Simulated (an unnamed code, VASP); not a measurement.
## WS2 in VASP and in the unnamed code

```xyz
6
Lattice="3.1811 0.0000 0.0000 -1.5905 2.7549 0.0000 0.0000 0.0000 33.9015" Properties=species:S:1:pos:R:3 pbc="T T T"
W     0.0000    1.8366    0.0000
W     0.0000    1.8366   16.9507
S     1.5905    0.9183   15.3917
S     1.5905    0.9183   32.3424
S     1.5905    0.9183    1.5591
S     1.5905    0.9183   18.5098
```

Alike in both runs: task single point; functional r2SCAN; k mesh 12 × 12 × 1; occupations gaussian, width 0.05 eV; no spin polarisation.

|  | VASP | unnamed code |
| --- | --- | --- |
| version | VASP 6.6.1 | unnamed code |
| potentials or method | VASP PAW PBE potentials, release 64 (W_sv, S) | scalar-relativistic, plane waves, PAW |
| plane-wave cutoff (eV) | 520 | 500 |
| valence electrons in the cell | 52 | 52 |

|  | VASP | unnamed code | unnamed code less VASP |
| --- | --- | --- | --- |
| gap on the k mesh at the Fermi level (eV) | 1.91 | 1.90 | -0.015 |
| least direct gap on the mesh (eV) | 1.93 | 1.92 | -0.004 |
| rms of the force components (eV/Å) | 0.010 | 0.000 | -0.0099 |

VASP's potentials were made for PBE, not for r2SCAN. Atom by atom the forces differ by 0.010 eV/Å (rms over components). The unnamed code's warnings: xc potential rough in thin density.

Spin-orbit coupling is off throughout.

Cost of the runs:

|  | VASP | unnamed code |
| --- | --- | --- |
| wall time | not given | 11 s |
| run on | 1 core | 2 threads |
| processor | Intel Xeon Platinum 8559C (Emerald Rapids) | Intel Xeon 6975P-C (Granite Rapids) |
| launch command | `mpirun -np 1 vasp_std > vasp.out` | `dft run input.yaml --threads 2 --pin off --max-ram 5120MiB --backend cpu --events-out ev --progress --plain --runs-dir out` |

Each run was timed once on a host shared with other jobs, which can slow it. A time includes anything else that the run computed. The unnamed code was a development build.
